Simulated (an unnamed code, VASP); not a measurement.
# CsBr: VASP beside the unnamed code

```xyz
2
Lattice="4.3196 0.0000 0.0000 0.0000 4.3196 0.0000 0.0000 0.0000 4.3196" Properties=species:S:1:pos:R:3 pbc="T T T"
Cs    0.0000    0.0000    0.0000
Br    2.1598    2.1598    2.1598
```

Alike in both runs: task single point; functional HSE06; k mesh 4 × 4 × 4; no spin polarisation.

|  | VASP | unnamed code |
| --- | --- | --- |
| version | VASP 6.6.1 | unnamed code |
| potentials or method | VASP PAW PBE potentials, release 64 (Cs_sv, Br) | plane waves, PAW |
| plane-wave cutoff (eV) | 400 | 420 |
| occupations | gaussian, width 0.01 eV | fixed |
| valence electrons in the cell | 16 | 16 |

The unnamed code gave:

* gap on the k mesh at the Fermi level (eV): 5.61
* pressure (GPa): 0.4

**Question.** Which values does VASP return?

**Answer.** gap on the k mesh at the Fermi level (eV): 5.60; pressure (GPa): 0.4.

The unnamed code's warnings: stress exchange threshold loose, stress scf threshold loose.

Neither program's run includes spin-orbit coupling.

Time and hardware:

|  | VASP | unnamed code |
| --- | --- | --- |
| wall time | not given | 46 s |
| run on | 1 core | 2 threads |
| processor | Intel Xeon 8259CL | not recorded |
| launch command | `mpirun -np 1 vasp_std > vasp.out` | `dft run input.yaml --threads 2 --pin off --max-ram 2211MiB --backend cpu --events-out ev --progress --plain --runs-dir out` |

Each time is that of a single run on a host shared with other jobs, which can slow it. A run may also have computed things that aren't shown. The unnamed code was a development build. These times show the scale of the cost.
